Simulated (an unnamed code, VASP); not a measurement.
TaN in VASP and in the unnamed code

```xyz
2
Lattice="0.0000 2.2230 2.2230 2.2230 0.0000 2.2230 2.2230 2.2230 0.0000" Properties=species:S:1:pos:R:3 pbc="T T T"
Ta    2.2230    2.2230    2.2230
N     0.0000    0.0000    0.0000
```

Alike in both runs: task single point; functional PBE; k mesh 14 × 14 × 14; occupations gaussian, width 0.05 eV; non-collinear spin, spin-orbit coupling.

|  | VASP | unnamed code |
| --- | --- | --- |
| version | VASP 6.6.1 | unnamed code |
| potentials or method | VASP PAW PBE potentials, release 64 (Ta_pv, N) | plane waves, PAW |
| plane-wave cutoff (eV) | 520 | 420 |
| valence electrons in the cell | 16 | 18 |

|  | VASP | unnamed code | unnamed code less VASP |
| --- | --- | --- | --- |
| pressure (GPa) | -4.8 | -6.2 | -1.38 |
| net moment per atom (μB) | 0.00 | 0.00 | 0.000 |

VASP's potentials hold 16 valence electrons a cell and the unnamed code's 18, so a difference there can come from the potentials and not from the codes. The unnamed code's warnings: seeded moment not kept, stress scf threshold loose.

How long it took:

- unnamed code: 18 s of wall time on 4 threads of an Arm Neoverse V2, started by `dft run input.yaml --threads 4 --pin off --max-ram 7168MiB --backend cpu --events-out ev --progress --plain --runs-dir out`.

Each time is that of a single run on a shared host, so it is rough. A time includes anything else that the run computed. The unnamed code was a development build.
